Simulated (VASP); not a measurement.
# Cs4ErTe (P-6m2) in VASP: relaxation of cell and atoms with PBE

Aim: the relaxation of cell and atoms of Cs4ErTe with PBE.

Program: VASP 6.6.1. These are calculated values, not measurements. Logs are shortened: lines on timing, memory, paths and dates and some standing lists are left out, and cuts for length are marked.

### Step 1. The cell of the first run

The structure is hexagonal, space group P-6m2 (No. 187). The conventional cell has a = 6.745 Å, b = 6.745 Å, c = 8.319 Å, α = 90.00°, β = 90.00°, γ = 120.00°. Within 4.8 Å of Cs (site symmetry 3m) lie 5 Cs at 3.68 to 4.64 Å and 3 Te at 4.31 Å and 3 Er at 4.53 Å. Within 4.2 Å of Cs (site symmetry 3m) lie 4 Cs at 3.10 to 3.91 Å and 3 Te at 4.19 Å. Er (site symmetry -6m2) has 2 Te at 4.16 Å and 12 Cs at 4.53 to 4.69 Å within 5.5 Å. Within 5.5 Å of Te (site symmetry -6m2) lie 2 Er at 4.16 Å and 12 Cs at 4.19 to 4.31 Å.

The cell was generated, and may not be a known phase.

### Step 2. Relaxation of cell and atoms, PBE

INCAR

```
ALGO     = Normal         # electronic algorithm
EDIFF    = 1E-7           # SCF threshold, eV
EDIFFG   = -0.08          # ionic threshold
ENCUT    = 500            # plane-wave cutoff, eV
GGA      = PE             # functional
GGA_COMPAT= F            
IBRION   = 2              # ionic algorithm
ISIF     = 3              # what is computed and relaxed
ISMEAR   = 0              # smearing method
LASPH    = T              # aspherical terms in the spheres
LCHARG   = F              # write CHGCAR
LMAXMIX  = 6              # l up to which the mixer works
LREAL    = F              # projectors in reciprocal space
LWAVE    = F              # write WAVECAR
NELM     = 200            # most SCF steps
NELMIN   = 4            
NSW      = 36             # ionic steps
PREC     = Accurate       # precision mode
SIGMA    = 0.2            # smearing width, eV
```

KPOINTS

```
k-points
0
Gamma
  3 3 2
```

POSCAR

```
Cs4ErTe
1.0
    6.7449565500      0.0000000000      0.0000000000
   -3.3724782800      5.8413037200      0.0000000000
    0.0000000000      0.0000000000      8.3194499500
Cs Er Te
4 1 1
Direct
    0.0000000000      0.0000000000      0.2786290100
    0.0000000000      0.0000000000      0.7213709900
    0.3333333300      0.6666666700      0.6862650900
    0.3333333300      0.6666666700      0.3137349100
    0.6666666700      0.3333333300      0.0000000000
    0.6666666700      0.3333333300      0.5000000000
```

Potentials or basis: VASP PAW PBE potentials, release 64 (Cs_sv, Er_3, Te), 4f in core.

Started as:

```sh
$ cat potpaw_PBE.64/Cs_sv/POTCAR potpaw_PBE.64/Er_3/POTCAR potpaw_PBE.64/Te/POTCAR > POTCAR
$ mpirun -np 1 vasp_std > vasp.out
```

OUTCAR:

```text
EDIFF = 1E-7
   EDIFFG = -0.08
   ENCUT = 500
   GGA = PE
   IBRION = 2
   ISIF = 3
   ISMEAR = 0
   LASPH = T
   LREAL = F
   NELM = 200
   NELMIN = 4
   NSW = 36
   PREC = Accurate

 ion  position               nearest neighbor table
   1  0.000  0.000  0.279-
   2  0.000  0.000  0.721-
   3  0.333  0.667  0.686-   4 3.10
   4  0.333  0.667  0.314-   3 3.10
   5  0.667  0.333  0.000-
   6  0.667  0.333  0.500-

  LATTYP: Found a hexagonal cell.
 ALAT       =     6.7449565500
 C/A-ratio  =     1.2334326972

  Lattice vectors:

 A1 = (   6.7449565500,   0.0000000000,   0.0000000000)
 A2 = (  -3.3724782800,   5.8413037200,   0.0000000000)
 A3 = (   0.0000000000,   0.0000000000,   8.3194499500)

Analysis of symmetry for initial positions (statically):
=====================================================================
 Subroutine PRICEL returns:
 Original cell was already a primitive cell.

 Routine SETGRP: Setting up the symmetry group for a
 hexagonal supercell.

 Subroutine GETGRP returns: Found 12 space group operations
 (whereof 12 operations were pure point group operations)
 out of a pool of 24 trial point group operations.

The static configuration has the point symmetry D_3h.

Analysis of symmetry for dynamics (positions and initial velocities):
=====================================================================
 Subroutine PRICEL returns:
 Original cell was already a primitive cell.

 Routine SETGRP: Setting up the symmetry group for a
 hexagonal supercell.

 Subroutine GETGRP returns: Found 12 space group operations
 (whereof 12 operations were pure point group operations)
 out of a pool of 24 trial point group operations.

The dynamic configuration has the point symmetry D_3h.

 Subroutine INISYM returns: Found 12 space group operations
 (whereof 12 operations are pure point group operations),
 and found     1 'primitive' translations

----------------------------------------------------------------------------------------

                                     Primitive cell

  volume of cell :     327.7808

  direct lattice vectors                    reciprocal lattice vectors
     6.744956550  0.000000000  0.000000000     0.148258924  0.085597330  0.000000000
    -3.372478280  5.841303720  0.000000000     0.000000000  0.171194659  0.000000000
     0.000000000  0.000000000  8.319449950     0.000000000  0.000000000  0.120200254

  length of vectors
     6.744956550  6.744956553  8.319449950     0.171194659  0.171194659  0.120200254

  position of ions in fractional coordinates (direct lattice)
     0.000000000  0.000000000  0.278629010
     0.000000000  0.000000000  0.721370990
     0.333333330  0.666666670  0.686265090
     0.333333330  0.666666670  0.313734910
     0.666666670  0.333333330  0.000000000
     0.666666670  0.333333330  0.500000000

  ion indices of the primitive-cell ions
   primitive index   ion index
                 1           1
                 2           2
                 3           3
                 4           4
                 5           5
                 6           6

----------------------------------------------------------------------------------------

 KPOINTS: k-points

Automatic generation of k-mesh.
 Grid dimensions read from file:
 generate k-points for:    3    3    2

 Generating k-lattice:

  Cartesian coordinates                     Fractional coordinates (reciprocal lattice)
     0.049419641  0.028532443  0.000000000     0.333333333  0.000000000  0.000000000
     0.000000000  0.057064886  0.000000000     0.000000000  0.333333333  0.000000000
     0.000000000  0.000000000  0.060100127     0.000000000  0.000000000  0.500000000

  Length of vectors
     0.057064886  0.057064886  0.060100127

  Shift w.r.t. Gamma in fractional coordinates (k-lattice)
     0.000000000  0.000000000  0.000000000

 Subroutine IBZKPT returns following result:
 ===========================================

 Found      6 irreducible k-points:

 Following reciprocal coordinates:
            Coordinates               Weight
  0.000000  0.000000  0.000000      1.000000
  0.333333 -0.000000  0.000000      6.000000
  0.333333  0.333333  0.000000      2.000000
  0.000000  0.000000  0.500000      1.000000
  0.333333 -0.000000  0.500000      6.000000
  0.333333  0.333333  0.500000      2.000000
   k-points           NKPTS =      6   k-points in BZ     NKDIM =      6   number of bands    NBANDS=     30
   number of dos      NEDOS =    301   number of ions     NIONS =      6
   total plane-waves  NPLWV = 160000
   dimension x,y,z NGX =    50 NGY =   50 NGZ =   64
   dimension x,y,z NGXF=   100 NGYF=  100 NGZF=  128
   ions per type =               4   1   1
   NGX,Y,Z   is equivalent  to a cutoff of  12.32, 12.32, 12.79 a.u.
   NGXF,Y,Z  is equivalent  to a cutoff of  24.65, 24.65, 25.58 a.u.
 SYSTEM =  unknown system
   PREC   = accura    normal or accurate (medium, high low for compatibility)
   ISTART =      0    job   : 0-new  1-cont  2-samecut
   ICHARG =      2    charge: 1-file 2-atom 10-const
   ISPIN  =      1    spin polarized calculation?
   LNONCOLLINEAR =      F non collinear calculations
   LSORBIT =      F    spin-orbit coupling
   LASPH  =      T    aspherical Exc in radial PAW
   ENCUT  =  500.0 eV  36.75 Ry    6.06 a.u.  12.30 12.30 15.17*2*pi/ulx,y,z
   NELM   =    200;   NELMIN=  4; NELMDL= -5     # of ELM steps
   EDIFF  = 0.1E-06   stopping-criterion for ELM
   LREAL  =      F    real-space projection
   EDIFFG = -.8E-01   stopping-criterion for IOM
   NSW    =     36    number of steps for IOM
   IBRION =      2    ionic relax: 0-MD 1-quasi-New 2-CG
   NFREE  =      1    steps in history (QN), initial steepest desc. (CG)
   ISIF   =      3    stress and relaxation
   ISYM   =      2    0-nonsym 1-usesym 2-fastsym
   POTIM  = 0.5000    time-step for ionic-motion
   TEBEG  =    0.0;   TEEND  =   0.0 temperature during run
   PSTRESS=    0.0 pullay stress
   NELECT =      51.0000    total number of electrons
   NUPDOWN=      -1.0000    fix difference up-down
   EMIN   =  10.00;   EMAX   =-10.00  energy-range for DOS
   EFERMI =   0.00;   METHOD = LEGACY
   ISMEAR =     0;   SIGMA  =   0.20  broadening in eV -4-tet -1-fermi 0-gaus
   EFERMI_NEDOS =   21; number of points for ismear=-14 and -15
   IALGO  =     38    algorithm
   IMIX   =      4    mixing-type and parameters
     AMIX     =   0.40;   BMIX     =  1.00
     AMIX_MAG =   1.60;   BMIX_MAG =  1.00
  volume/ion in A,a.u.               =      54.63       368.66
  Fermi-wavevector in a.u.,A,eV,Ry     =   0.880516  1.663933 10.548701  0.775308
  Thomas-Fermi vector in A             =   2.000886
   LORBIT       =      0    0 simple, 1 ext, 2 COOP (PROOUT), +10 PAW based schemes
   GGA     = PE    functional components
   LHFCALC =     F    Hartree Fock is set to
   AEXX    =    0.0000 exact exchange contribution
   IVDW    =     0    specifies the selected vdW correction
   LEPSILON=     F    determine dielectric tensor
   LRPA    =     F    only Hartree local field effects (RPA)
 conjugate gradient relaxation of ions
 non-spin polarized calculation
 Gauss-broadening in eV      SIGMA  =   0.20
  energy-cutoff  :      500.00
  volume of cell :      327.78
 maximum number of plane-waves:      8346
 NGX is ok and might be reduce to    50

--------------------------------------- Ionic step        1  -------------------------------------------

 number of electron      50.9999998 magnetization

 Free energy of the ion-electron system (eV)
  ---------------------------------------------------
  ext. energy  EPLUGINS =         0.00000000
  ---------------------------------------------------
  free energy    TOTEN  =        -9.87770844 eV

  energy without entropy =       -9.64117494  energy(sigma->0) =       -9.75944169

------------------------ aborting loop because EDIFF is reached ----------------------------------------

  FORCE on cell =-STRESS in cart. coord.  units (eV):
  Direction    XX          YY          ZZ          XY          YZ          ZX
  --------------------------------------------------------------------------------------
  -------------------------------------------------------------------------------------
  Total       -0.4321711     -0.4321711      4.1546824      0.0000000      0.0000000     -0.0000000
  in kB       -2.1124322     -2.1124322     20.3078924      0.0000000      0.0000000     -0.0000000
  external PRESSURE =       5.3610093 kB  Pullay stress =       0.0000000 kB
[... 101 lines left out ...]
  FREE ENERGIE OF THE ION-ELECTRON SYSTEM (eV)
  ---------------------------------------------------
  free  energy   TOTEN  =       -10.3244155739 eV

  energy  without entropy=      -10.0980072788  energy(sigma->0) =      -10.21121143

[... ionic steps 4 to 11 ...]

--------------------------------------- Ionic step       12  -------------------------------------------

 number of electron      50.9999999 magnetization

------------------------ aborting loop because EDIFF is reached ----------------------------------------

  FORCE on cell =-STRESS in cart. coord.  units (eV):
  Direction    XX          YY          ZZ          XY          YZ          ZX
  --------------------------------------------------------------------------------------
  -------------------------------------------------------------------------------------
  Total        0.8187484      0.8187484      0.8440624     -0.0000000      0.0000000      0.0000000
  in kB        4.3243058      4.3243058      4.4580042     -0.0000000      0.0000000      0.0000000
  external PRESSURE =       4.3688719 kB  Pullay stress =       0.0000000 kB
[... 65 lines left out ...]
  energy  without entropy=      -10.3043561422  energy(sigma->0) =      -10.41737936

--------------------------------------- Ionic step       14  -------------------------------------------

 number of electron      51.0000001 magnetization

 Free energy of the ion-electron system (eV)
  ---------------------------------------------------
  ext. energy  EPLUGINS =         0.00000000
  ---------------------------------------------------
  free energy    TOTEN  =       -10.54553089 eV

  energy without entropy =      -10.31891340  energy(sigma->0) =      -10.43222215

 E-fermi :   2.7057     XC(G=0):  -7.6110

 val. band max:        2.6725629772   @ k =   0.3333   0.3333   0.5000
 cond. band min:       2.7310724403   @ k =   0.3333  -0.0000   0.0000
 fundamental gap:      0.0585094632
 Fermi energy:         2.7056992951

 k-point     1 :       0.0000    0.0000    0.0000
  band No.  band energies     occupation
      1     -24.3033      2.00000
      2     -24.0908      2.00000
      3     -24.0908      2.00000
      4     -21.0561      2.00000
      5     -20.9145      2.00000
      6     -20.9138      2.00000
[... 220 lines left out ...]
  FREE ENERGIE OF THE ION-ELECTRON SYSTEM (eV)
  ---------------------------------------------------
  free  energy   TOTEN  =       -10.5455308936 eV

  energy  without entropy=      -10.3189134046  energy(sigma->0) =      -10.43222215

 reached required accuracy - stopping structural energy minimisation
```

It took 8.4 min on 1 thread of Intel Xeon 6975P-C (Granite Rapids), shared host; peak memory 0.46 GiB.

What came out:

```
Free energy                           : -10.5455 eV
Relaxed volume                        : 54.14 Å³/atom
Relaxed cell                          : a = 6.939 Å, b = 6.939 Å, c = 7.790 Å, α = 90.00°, β = 90.00°, γ = 120.00°
Space group after relaxing (to 0.1 Å) : P6/mmm (No. 191)
Energy gained by relaxing             : 111.3 meV/atom
Ionic steps                           : 14
Pressure after relaxing               : 0.0 GPa
Largest force after relaxing          : 0.023 eV/Å
Band gap on the k mesh                : zero (an odd number of electrons rules out a gap without spin polarisation)
```

Forces on the atoms (eV/Å):
```
Cs   0.000  0.000 -0.023
Cs   0.000  0.000  0.023
Cs   0.000  0.000  0.008
Cs   0.000  0.000 -0.008
Er   0.000  0.000  0.000
Te   0.000  0.000  0.000
```

Step by step:
| step | energy change (eV) | largest force (eV/Å) | pressure (GPa) | volume (Å³) |
| --- | --- | --- | --- | --- |
| 1 | 0.0000 | 2.0861 | 0.54 | 327.78 |
| 2 | -0.3666 | 0.8438 | 0.03 | 336.38 |
| 3 | -0.4467 | 0.5105 | -0.11 | 340.98 |
| 4 | -0.4853 | 0.1479 | -0.25 | 350.04 |
| 5 | -0.4870 | 0.1919 | -0.23 | 348.49 |
| 6 | -0.4869 | 0.2080 | -0.22 | 347.96 |
| 7 | -0.5114 | 0.1985 | -0.15 | 343.22 |
| 8 | -0.5688 | 0.1594 | 0.09 | 329.05 |
| 9 | -0.6021 | 0.0320 | 0.61 | 300.98 |
| 10 | -0.6195 | 0.0321 | 0.55 | 301.72 |
| 11 | -0.6389 | 0.0768 | 0.42 | 303.56 |
| 12 | -0.6396 | 0.0621 | 0.44 | 303.35 |
| 13 | -0.6527 | 0.0439 | 0.31 | 308.63 |
| 14 | -0.6678 | 0.0231 | -0.01 | 324.83 |

Final structure:
```
Cs Er Te
1.0
     6.93895    0.00000    0.00000
    -3.46948    6.00931    0.00000
     0.00000    0.00000    7.78997
Cs Er Te
4 1 1
Direct
  0.00000 0.00000 0.26146
  0.00000 0.00000 0.73854
  0.33333 0.66667 0.73930
  0.33333 0.66667 0.26070
  0.66667 0.33333 0.00000
  0.66667 0.33333 0.50000
```

Caveat: the k points lie up to 0.40 Å⁻¹ apart in the final cell, too coarse for converged energies and pressures of a metal; spin-orbit coupling is left out, which moves the levels of the heavy elements; the 4f electrons are frozen in the core, so they carry no moment and show no levels.

The gap in the log of VASP goes by the Fermi energy; the results here count the filled bands.